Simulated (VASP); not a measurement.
## CaZn: single point with LDA

The system is CaZn.

```
Ca Zn
1.0
     3.97185    0.00000    0.00000
    -1.98593    3.43972    0.00000
     0.00000    0.00000    4.21436
Ca Zn
1 1
Direct
  0.00000 0.00000 0.00000
  0.66667 0.33333 0.50000
```

This cell differs from its parent crystal: ratio of the length along z to the lengths across it x 0.96, volume and fractional coordinates fixed.

| Item | Value |
| --- | --- |
| Program | VASP 6.6.1 |
| Task | single point |
| Functional | LDA |
| Potentials or basis | VASP PAW LDA potentials, release 64 (Ca_sv, Zn) |
| Cutoff | 520 eV |
| k mesh | 15 × 15 × 12 |
| Occupations | gaussian, width 0.15 eV |
| Spin | no spin polarisation |
| Dipole correction | no |
| Further INCAR settings | ALGO = Fast; EDIFF = 1e-06; NBANDS = 18 |

```
Pressure               : -3.2 GPa
Band gap on the k mesh : zero (bands 11 and 12 overlap by 1.76 eV)
```

Stress tensor (GPa, compression positive):
```
-2.87  0.00  0.00
 0.00 -2.87  0.00
 0.00  0.00 -3.73
```

Levels at points of the mesh, in eV from the Fermi level:
```
           k point  band 7  band 8  band 9  band 10  band 11  band 12  band 13  band 14  band 15  band 16
(0.00, 0.00, 0.00)   -7.15   -7.14   -7.14    -6.03     1.02     2.10     2.10     2.47     3.86     3.86
(0.00, 0.00, 0.50)   -7.16   -7.16   -7.15    -4.49    -2.69     2.79     2.79     2.91     2.91     3.77
```

Wall time 84 s on 1 thread of Intel(R) Xeon(R) 6975P-C (Granite Rapids), on a shared host, peak memory 0.31 GiB.

Caveat: the cell stands under tension.
